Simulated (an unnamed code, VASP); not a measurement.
Li2Sn in VASP and in the unnamed code

File INCAR:

```
  PREC = Accurate
  ENCUT = 600
  EDIFF = 1E-6
  ISMEAR = 0
  SIGMA = 0.1
  LREAL = False
  LASPH = True
  NELM = 80
  ALGO = Normal
  ISIF = 3
  LWAVE = False
  LCHARG = False
  GGA = PE
  IBRION = 2
  NSW = 100
  EDIFFG = -0.01
```

Contents of KPOINTS:

```
Automatic mesh
0
Gamma
  12 12 12
```

POSCAR

```
Li2Sn
1.0
    0.0000000000      3.2702745997      3.2702745997
    3.2702745997      0.0000000000      3.2702745997
    3.2702745997      3.2702745997      0.0000000000
Li Sn
2 1
Direct
    0.2500000000      0.2500000000      0.2500000000
    0.7500000000      0.7500000000      0.7500000000
    0.0000000000      0.0000000000      0.0000000000
```

Input for the unnamed code:

```yaml
crystal:
  lattice:
    - [0.0, 3.2702745997, 3.2702745997]
    - [3.2702745997, 0.0, 3.2702745997]
    - [3.2702745997, 3.2702745997, 0.0]
  atoms:
    - { symbol: Li, position: [0.25, 0.25, 0.25] }
    - { symbol: Li, position: [0.75, 0.75, 0.75] }
    - { symbol: Sn, position: [0.0, 0.0, 0.0] }
basis:
  ecutwfc: 420
kpoints:
  mp_grid: { grid: [12, 12, 12] }
hamiltonian:
  xc: pbe
scf:
  occupations: { method: gaussian, width: 0.1 }
output:
  forces: true
  stress: true
  eigenvalues: true
relax:
  adjacent_minimum: "off"
  f_tol: 0.01
  max_steps: 80
  cell: { stress_tol: 0.05 }
```

Alike in both runs: task relaxation of cell and atoms; functional PBE; k mesh 12 × 12 × 12; occupations gaussian, width 0.1 eV; no spin polarisation.

|  | VASP | unnamed code |
| --- | --- | --- |
| version | VASP 6.6.1 | unnamed code |
| potentials or method | VASP PAW PBE potentials, release 64 (Li_sv, Sn_d) | scalar-relativistic, plane waves, PAW |
| plane-wave cutoff (eV) | 600 | 420 |
| valence electrons in the cell | 20 | 20 |

The unnamed code gave:

| Item | Value |
| --- | --- |
| gap on the k mesh at the Fermi level, each at its own relaxed structure (eV) | none |
| relaxed volume (Å³/atom) | 23.53 |
| relaxed length of the cell vector where the two differ most in proportion (Å) | 4.639 |

**Question.** Which values does VASP return?

**Answer.** gap on the k mesh at the Fermi level, each at its own relaxed structure (eV): none; relaxed volume (Å³/atom): 23.38; relaxed length of the cell vector where the two differ most in proportion (Å): 4.629.

A gap of «none» marks a metal or a gap that the smearing closes.

Noted on VASP's run: the cutoff is under 1.25 times that of the potentials, so the pressure is a little rough.

How long it took:

- unnamed code: 26 s of wall time on 1 thread of an Arm Neoverse N1, started by `dft run input.yaml --threads 1 --pin off --max-ram 2560MiB --backend cpu --events-out ev --progress --plain --runs-dir out`.

Each time is that of a single run on a shared host, so it is rough. The unnamed code's time covers its whole relaxation, of 3 steps. The unnamed code was a development build.
